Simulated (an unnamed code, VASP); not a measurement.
**Two plane-wave programs on Al2BN3**

```
Al B N
1.0
     3.18985    0.00000    0.00000
    -1.59493    2.76250    0.00000
     0.00000    0.00000   15.84487
Al B N
4 2 6
Direct
  0.66667 0.33333 0.66667
  0.33333 0.66667 0.16667
  0.33333 0.66667 0.50000
  0.33333 0.66667 0.83333
  0.66667 0.33333 0.00000
  0.66667 0.33333 0.33333
  0.66667 0.33333 0.12500
  0.66667 0.33333 0.45833
  0.66667 0.33333 0.79167
  0.33333 0.66667 0.29167
  0.33333 0.66667 0.62500
  0.33333 0.66667 0.95833
```

Alike in both runs: task relaxation of cell and atoms; functional PBE; k mesh 6 × 6 × 1; occupations gaussian, width 0.1 eV; no spin polarisation.

|  | VASP | unnamed code |
| --- | --- | --- |
| version | VASP 6.6.1 | unnamed code |
| potentials or method | VASP PAW PBE potentials, release 64 (Al, B, N), cutoff 600 eV | scalar-relativistic, plane waves, PAW |
| valence electrons in the cell | 48 | 48 |

```csv
,VASP,unnamed code,unnamed code less VASP
"gap on the k mesh at the Fermi level, each at its own relaxed structure (eV)",4.34,4.31,-0.030
relaxed volume (Å³/atom),9.14,9.16,+0.016
relaxed length of the cell vector where the two differ most in proportion (Å),2.966,2.968,+0.0022
```

Noted on VASP's run: the volume moved by over 15 %.

Time and hardware:

|  | VASP | unnamed code |
| --- | --- | --- |
| wall time | not given | 23 s |
| run on | 1 core | 1 thread |
| processor | Intel Xeon Platinum 8375C (Ice Lake) | Intel Xeon 6975P-C (Granite Rapids) |
| launch command | `mpirun -np 1 vasp_std > vasp.out` | `dft run input.yaml --threads 1 --pin off --max-ram 2560MiB --backend cpu --events-out ev --progress --plain --runs-dir out` |

Each time is that of a single run on a host shared with other jobs, which can slow it. The unnamed code's time covers its whole relaxation, of 11 steps. The unnamed code was a development build. These times show the scale of the cost.
